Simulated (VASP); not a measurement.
# MgF2 in VASP: notebook

Aim: see how the results for MgF2 move with the level of theory and the settings. Levels: r2SCAN, PBE. Tasks: single point.

All numbers are computed with VASP 6.6.1; they aren't measurements. Logs are shortened: lines on timing, memory, paths and dates and some standing lists are left out, and cuts for length are marked.

### Step 1. The cell of the first run

Symmetry: P4_2/mnm, No. 136, tetragonal system. Conventional cell: a = 4.459 Å, b = 4.459 Å, c = 3.182 Å, α = 90.00°, β = 90.00°, γ = 90.00°. Mg (site symmetry mmm) has 6 F at 1.84 to 2.06 Å within 2.4 Å. F (site symmetry m2m) has 3 Mg at 1.84 to 2.06 Å within 2.4 Å.

### Step 2. Single point, r2SCAN (strained)

POSCAR

```
MgF2
1.0
    4.4591847960      0.0000000000      0.0000000000
    0.0000000000      4.4591847960      0.0000000000
    0.0000000000      0.0000000000      3.1815332280
Mg F
2 4
Direct
    0.0000000000      0.0000000000      0.0000000000
    0.5000000000      0.5000000000      0.5000000000
    0.2915560807      0.2915560807      0.0000000000
    0.2084439193      0.7915560807      0.5000000000
    0.7084439193      0.7084439193      0.0000000000
    0.7915560807      0.2084439193      0.5000000000
```

INCAR.step1

```
PREC = Accurate ; ENCUT = 660
ISMEAR = 0 ; SIGMA = 0.02
LREAL = F ; LASPH = T
NELM = 120 ; NBANDS = 25
GGA = PE ; ALGO = Normal
EDIFF = 1E-5 ; LWAVE = T
LCHARG = F ; GGA_COMPAT = F
```

INCAR.step2

```
PREC = Accurate ; ENCUT = 660
EDIFF = 1E-6 ; ISMEAR = 0
SIGMA = 0.02 ; LREAL = F
LASPH = T ; NELM = 120
ALGO = Normal ; ISIF = 2
LWAVE = F ; LCHARG = F
METAGGA = R2SCAN ; LMIXTAU = T
NBANDS = 25 ; ISTART = 1
GGA_COMPAT = F
```

KPOINTS

```
Automatic mesh
0
Gamma
  6 6 8
```

Potentials or basis: VASP PAW PBE potentials, release 64 (Mg, F).

The run is started by

```bash
$ cat potpaw_PBE.64/Mg/POTCAR potpaw_PBE.64/F/POTCAR > POTCAR
$ cp INCAR.step1 INCAR
$ mpirun -np 1 vasp_std > vasp.out
$ cp INCAR.step2 INCAR
$ mpirun -np 1 vasp_std > vasp.out
```

OUTCAR:

```text
PREC = Accurate
   ENCUT = 660
   EDIFF = 1E-6
   ISMEAR = 0
   LREAL = F
   LASPH = T
   NELM = 120
   ISIF = 2
   METAGGA = R2SCAN
   ISTART = 1

 ion  position               nearest neighbor table
   1  0.000  0.000  0.000-   3 1.84   5 1.84   4 2.06   6 2.06   4 2.06   6 2.06   2 3.53   2 3.53
                             2 3.53   2 3.53   2 3.53   2 3.53   2 3.53   2 3.53
   2  0.500  0.500  0.500-   4 1.84   6 1.84   5 2.06   3 2.06   3 2.06   5 2.06   1 3.53   1 3.53
                             1 3.53   1 3.53   1 3.53   1 3.53   1 3.53   1 3.53
   3  0.292  0.292  0.000-   1 1.84   2 2.06   2 2.06
   4  0.208  0.792  0.500-   2 1.84   1 2.06   1 2.06
   5  0.708  0.708  0.000-   1 1.84   2 2.06   2 2.06
   6  0.792  0.208  0.500-   2 1.84   1 2.06   1 2.06

  LATTYP: Found a simple tetragonal cell.
 ALAT       =     4.4591847960
 C/A-ratio  =     0.7134786679

  Lattice vectors:

 A1 = (   4.4591847960,   0.0000000000,   0.0000000000)
 A2 = (   0.0000000000,   4.4591847960,   0.0000000000)
 A3 = (   0.0000000000,   0.0000000000,   3.1815332280)

Analysis of symmetry for initial positions (statically):
=====================================================================
 Subroutine PRICEL returns:
 Original cell was already a primitive cell.

 Routine SETGRP: Setting up the symmetry group for a
 simple tetragonal supercell.

 Subroutine GETGRP returns: Found 16 space group operations
 (whereof  8 operations were pure point group operations)
 out of a pool of 16 trial point group operations.

The static configuration has the point symmetry D_2h.
 The point group associated with its full space group is D_4h.

Analysis of symmetry for dynamics (positions and initial velocities):
=====================================================================
 Subroutine PRICEL returns:
 Original cell was already a primitive cell.

 Routine SETGRP: Setting up the symmetry group for a
 simple tetragonal supercell.

 Subroutine GETGRP returns: Found 16 space group operations
 (whereof  8 operations were pure point group operations)
 out of a pool of 16 trial point group operations.

The dynamic configuration has the point symmetry D_2h.
 The point group associated with its full space group is D_4h.

 Subroutine INISYM returns: Found 16 space group operations
 (whereof  8 operations are pure point group operations),
 and found     1 'primitive' translations

----------------------------------------------------------------------------------------

                                     Primitive cell

  volume of cell :      63.2627

  direct lattice vectors                    reciprocal lattice vectors
     4.459184796  0.000000000  0.000000000     0.224256236  0.000000000  0.000000000
     0.000000000  4.459184796  0.000000000     0.000000000  0.224256236  0.000000000
     0.000000000  0.000000000  3.181533228     0.000000000  0.000000000  0.314313863

  length of vectors
     4.459184796  4.459184796  3.181533228     0.224256236  0.224256236  0.314313863

  position of ions in fractional coordinates (direct lattice)
     0.000000000  0.000000000  0.000000000
     0.500000000  0.500000000  0.500000000
     0.291556081  0.291556081  0.000000000
     0.208443919  0.791556081  0.500000000
     0.708443919  0.708443919  0.000000000
     0.791556081  0.208443919  0.500000000

  ion indices of the primitive-cell ions
   primitive index   ion index
                 1           1
                 2           2
                 3           3
                 4           4
                 5           5
                 6           6

----------------------------------------------------------------------------------------

 KPOINTS: Automatic mesh

Automatic generation of k-mesh.
 Grid dimensions read from file:
 generate k-points for:    6    6    8

 Generating k-lattice:

  Cartesian coordinates                     Fractional coordinates (reciprocal lattice)
     0.037376039  0.000000000  0.000000000     0.166666667  0.000000000  0.000000000
     0.000000000  0.037376039  0.000000000     0.000000000  0.166666667  0.000000000
     0.000000000  0.000000000  0.039289233     0.000000000  0.000000000  0.125000000

  Length of vectors
     0.037376039  0.037376039  0.039289233

  Shift w.r.t. Gamma in fractional coordinates (k-lattice)
     0.000000000  0.000000000  0.000000000

 Subroutine IBZKPT returns following result:
 ===========================================

 Found     50 irreducible k-points:

 Following reciprocal coordinates:
            Coordinates               Weight
  0.000000  0.000000  0.000000      1.000000
  0.166667  0.000000  0.000000      4.000000
  0.333333  0.000000  0.000000      4.000000
  0.500000  0.000000  0.000000      2.000000
  0.166667  0.166667  0.000000      4.000000
  0.333333  0.166667  0.000000      8.000000
[... 16 lines left out ...]
  0.333333  0.000000  0.250000      8.000000
  0.500000  0.000000  0.250000      4.000000
 [... further k-points ...]
   k-points           NKPTS =     50   k-points in BZ     NKDIM =     50   number of bands    NBANDS=     25
   number of dos      NEDOS =    301   number of ions     NIONS =      6
   total plane-waves  NPLWV =  44800
   dimension x,y,z NGX =    40 NGY =   40 NGZ =   28
   dimension x,y,z NGXF=    80 NGYF=   80 NGZF=   56
   ions per type =               2   4
   NGX,Y,Z   is equivalent  to a cutoff of  14.91, 14.91, 14.63 a.u.
   NGXF,Y,Z  is equivalent  to a cutoff of  29.83, 29.83, 29.26 a.u.
 SYSTEM =  unknown system
   PREC   = accura    normal or accurate (medium, high low for compatibility)
   ISTART =      1    job   : 0-new  1-cont  2-samecut
   ICHARG =      0    charge: 1-file 2-atom 10-const
   ISPIN  =      1    spin polarized calculation?
   LNONCOLLINEAR =      F non collinear calculations
   LSORBIT =      F    spin-orbit coupling
   LASPH  =      T    aspherical Exc in radial PAW
   ENCUT  =  660.0 eV  48.51 Ry    6.96 a.u.   9.34  9.34  6.66*2*pi/ulx,y,z
   NELM   =    120;   NELMIN=  2; NELMDL=  0     # of ELM steps
   EDIFF  = 0.1E-05   stopping-criterion for ELM
   LREAL  =      F    real-space projection
   EDIFFG = 0.1E-04   stopping-criterion for IOM
   NSW    =      0    number of steps for IOM
   IBRION =     -1    ionic relax: 0-MD 1-quasi-New 2-CG
   NFREE  =      0    steps in history (QN), initial steepest desc. (CG)
   ISIF   =      2    stress and relaxation
   ISYM   =      2    0-nonsym 1-usesym 2-fastsym
   POTIM  = 0.5000    time-step for ionic-motion
   TEBEG  =    0.0;   TEEND  =   0.0 temperature during run
   PSTRESS=    0.0 pullay stress
   NELECT =      32.0000    total number of electrons
   NUPDOWN=      -1.0000    fix difference up-down
   EMIN   =  10.00;   EMAX   =-10.00  energy-range for DOS
   EFERMI =   0.00;   METHOD = LEGACY
   ISMEAR =     0;   SIGMA  =   0.02  broadening in eV -4-tet -1-fermi 0-gaus
   EFERMI_NEDOS =   21; number of points for ismear=-14 and -15
   IALGO  =     38    algorithm
   IMIX   =      4    mixing-type and parameters
     AMIX     =   0.40;   BMIX     =  1.00
     AMIX_MAG =   1.60;   BMIX_MAG =  1.00
  volume/ion in A,a.u.               =      10.54        71.15
  Fermi-wavevector in a.u.,A,eV,Ry     =   1.304395  2.464949 23.149572  1.701446
  Thomas-Fermi vector in A             =   2.435333
   LORBIT       =      0    0 simple, 1 ext, 2 COOP (PROOUT), +10 PAW based schemes
   METAGGA = R2SCAN    functional components
   LHFCALC =     F    Hartree Fock is set to
   AEXX    =    0.0000 exact exchange contribution
   IVDW    =     0    specifies the selected vdW correction
   LEPSILON=     F    determine dielectric tensor
   LRPA    =     F    only Hartree local field effects (RPA)
 non-spin polarized calculation
 Gauss-broadening in eV      SIGMA  =   0.02
  energy-cutoff  :      660.00
  volume of cell :       63.26
 maximum number of plane-waves:      2456
 NGX is ok and might be reduce to    40
   NGX = 19   NGY = 19   NGZ = 13

 number of electron      32.0000002 magnetization

 Free energy of the ion-electron system (eV)
  ---------------------------------------------------
  ext. energy  EPLUGINS =         0.00000000
  ---------------------------------------------------
  free energy    TOTEN  =       -43.52354861 eV

  energy without entropy =      -43.52354861  energy(sigma->0) =      -43.52354861

 E-fermi :  -1.4936     XC(G=0): -10.4169

 val. band max:       -1.6668300835   @ k =   0.0000   0.0000   0.0000
 cond. band min:       6.4509548511   @ k =   0.0000   0.0000   0.0000
 fundamental gap:      8.1177849346
 Fermi energy:        -1.4936225380

 k-point     1 :       0.0000    0.0000    0.0000
  band No.  band energies     occupation
      1     -23.5818      2.00000
      2     -22.7442      2.00000
      3     -22.7442      2.00000
      4     -22.5850      2.00000
      5      -5.7276      2.00000
      6      -4.3373      2.00000
[... 17 lines left out ...]
     24      18.2108      0.00000
     25      19.6049      0.00000

 k-point     2 :       0.1667    0.0000    0.0000
  band No.  band energies     occupation
      1     -23.5316      2.00000
      2     -22.8141      2.00000
      3     -22.7311      2.00000
      4     -22.5857      2.00000
      5      -5.6092      2.00000
      6      -4.2567      2.00000
[... 17 lines left out ...]
     24      18.3640      0.00000
     25      19.2781      0.00000

 k-point     3 :       0.3333    0.0000    0.0000
  band No.  band energies     occupation
      1     -23.3918      2.00000
      2     -22.9826      2.00000
      3     -22.6956      2.00000
      4     -22.6070      2.00000
      5      -5.2968      2.00000
      6      -4.4306      2.00000
[... 552 lines left out ...]
 k-point    23 :       0.3333    0.0000    0.2500
  band No.  band energies     occupation
      1     -23.2385      2.00000
      2     -22.9122      2.00000
      3     -22.6995      2.00000
      4     -22.6702      2.00000
      5      -5.0499      2.00000
      6      -4.3742      2.00000
[... 17 lines left out ...]
     24      16.4351      0.00000
     25      17.3487      0.00000

 k-point    24 :       0.5000    0.0000    0.2500
  band No.  band energies     occupation
      1     -23.0786      2.00000
      2     -23.0786      2.00000
      3     -22.6831      2.00000
      4     -22.6831      2.00000
      5      -4.7160      2.00000
      6      -4.7160      2.00000
[... 17 lines left out ...]
     24      16.3725      0.00000
     25      17.5128      0.00000

 [... further k-points ...]

------------------------ aborting loop because EDIFF is reached ----------------------------------------

  FORCE on cell =-STRESS in cart. coord.  units (eV):
  Direction    XX          YY          ZZ          XY          YZ          ZX
  --------------------------------------------------------------------------------------
  -------------------------------------------------------------------------------------
  Total        3.1851805      3.1851805     -2.8217930     -0.0000000      0.0000000      0.0000000
  in kB       80.6672450     80.6672450    -71.4641653     -0.0000000      0.0000000      0.0000000
  external PRESSURE =      29.9567749 kB  Pullay stress =       0.0000000 kB

 VOLUME and BASIS-vectors are now :
 -----------------------------------------------------------------------------
  energy-cutoff  :      660.00
  volume of cell :       63.26
      direct lattice vectors                 reciprocal lattice vectors
     4.459184796  0.000000000  0.000000000     0.224256236  0.000000000  0.000000000
     0.000000000  4.459184796  0.000000000     0.000000000  0.224256236  0.000000000
     0.000000000  0.000000000  3.181533228     0.000000000  0.000000000  0.314313863

 POSITION                                       TOTAL-FORCE (eV/Angst)
 -----------------------------------------------------------------------------------
      0.00000      0.00000      0.00000         0.000000      0.000000      0.000000
      2.22959      2.22959      1.59077         0.000000      0.000000      0.000000
      1.30010      1.30010      0.00000         0.933780      0.933780      0.000000
      0.92949      3.52969      1.59077        -0.933780      0.933780      0.000000
      3.15908      3.15908      0.00000        -0.933780     -0.933780      0.000000
      3.52969      0.92949      1.59077         0.933780     -0.933780      0.000000
 -----------------------------------------------------------------------------------
    total drift:                                0.000000     -0.000000     -0.000000

  FREE ENERGIE OF THE ION-ELECTRON SYSTEM (eV)
  ---------------------------------------------------
  free  energy   TOTEN  =       -43.5235486103 eV

  energy  without entropy=      -43.5235486103  energy(sigma->0) =      -43.52354861
```

Run time: 4.2 min. Hardware: 1 thread of AMD EPYC 7R13 (Zen 3), shared host; peak memory 0.24 GiB.

What came out:

```
Free energy            : -43.5235 eV
Pressure               : 3.0 GPa
Largest force          : 1.321 eV/Å
Band gap on the k mesh : 8.12 eV
```

Forces in eV/Å, atoms in the order of the input:
```
Mg   0.000  0.000  0.000
Mg   0.000  0.000  0.000
F    0.934  0.934  0.000
F   -0.934  0.934  0.000
F   -0.934 -0.934  0.000
F    0.934 -0.934  0.000
```

Caveat: the cell differs from its parent crystal (strained); the PAW data sets were made with another functional, which shifts forces and pressure a little. A k mesh can miss the band edges.

### Step 3. Single point, PBE (strained and its atoms moved)

INCAR

```
PREC = Accurate
ENCUT = 520
EDIFF = 1E-6
ISMEAR = 0
SIGMA = 0.02
LREAL = F
LASPH = T
NELM = 60
ALGO = Normal
ISIF = 2
LWAVE = F
LCHARG = F
GGA = PE
NBANDS = 25
```

KPOINTS

```
regular mesh
0
Gamma
  6 6 8
```

POSCAR

```
MgF2
1.0
    4.6263834300      0.0000000000      0.0000000000
    0.0000000000      4.6263834300      0.0000000000
    0.0000000000      0.0000000000      2.9287404900
Mg F
2 4
Direct
    0.0000000000      0.0000000000      0.0174544910
    0.5000000000      0.5000000000      0.5174544910
    0.3491274577      0.3491274577     -0.0087272455
    0.1508725423      0.8491274577      0.4912727545
    0.6508725423      0.6508725423     -0.0087272455
    0.8491274577      0.1508725423      0.4912727545
```

Potentials or basis: VASP PAW PBE potentials, release 64 (Mg, F).

The run is started by

```bash
$ cat potpaw_PBE.64/Mg/POTCAR potpaw_PBE.64/F/POTCAR > POTCAR
$ mpirun -np 1 vasp_std > vasp.out
```

Wall time 74 s (1 thread of AMD EPYC 7R43 (Zen 3), shared host); peak memory 0.18 GiB.

The run converged. Its results:

```yaml
Free_energy: -27.5740 eV
Pressure: 40.6 GPa
Largest_force: 7.387 eV/Å
Band_gap_on_the_k_mesh: 6.80 eV
```

Forces on the atoms (eV/Å):
```
Mg   0.000  0.000 -3.517
Mg   0.000  0.000 -3.517
F   -5.073 -5.073  1.759
F    5.073 -5.073  1.759
F    5.073  5.073  1.759
F   -5.073  5.073  1.759
```

Stress tensor (GPa, compression positive):
```
32.23  0.00  0.00
 0.00 32.23  0.00
 0.00  0.00 57.48
```

Levels at points of the mesh, in eV from the valence-band top:
| k point | band 14 | band 15 | band 16 | band 17 | band 18 | band 19 |
| --- | --- | --- | --- | --- | --- | --- |
| (0.00, 0.00, 0.00) | -0.58 | 0.00 | 0.00 | 6.80 | 12.67 | 12.67 |
| (0.50, 0.00, 0.00) | -1.22 | -0.47 | -0.47 | 9.13 | 9.13 | 13.43 |
| (0.50, 0.50, 0.00) | -1.21 | -0.06 | -0.06 | 10.57 | 10.57 | 10.74 |
| (0.00, 0.00, 0.50) | -1.34 | -0.37 | -0.37 | 11.42 | 11.42 | 14.30 |
| (0.50, 0.00, 0.50) | -1.08 | -0.26 | -0.26 | 12.12 | 12.12 | 13.01 |
| (0.50, 0.50, 0.50) | -0.98 | -0.41 | -0.41 | 12.20 | 12.20 | 13.95 |

Caveat: the cell differs from its parent crystal (strained and its atoms moved); the cell stands under pressure; forces of over 1 eV/Å act on the atoms, so gaps and moduli don't describe the material at rest.
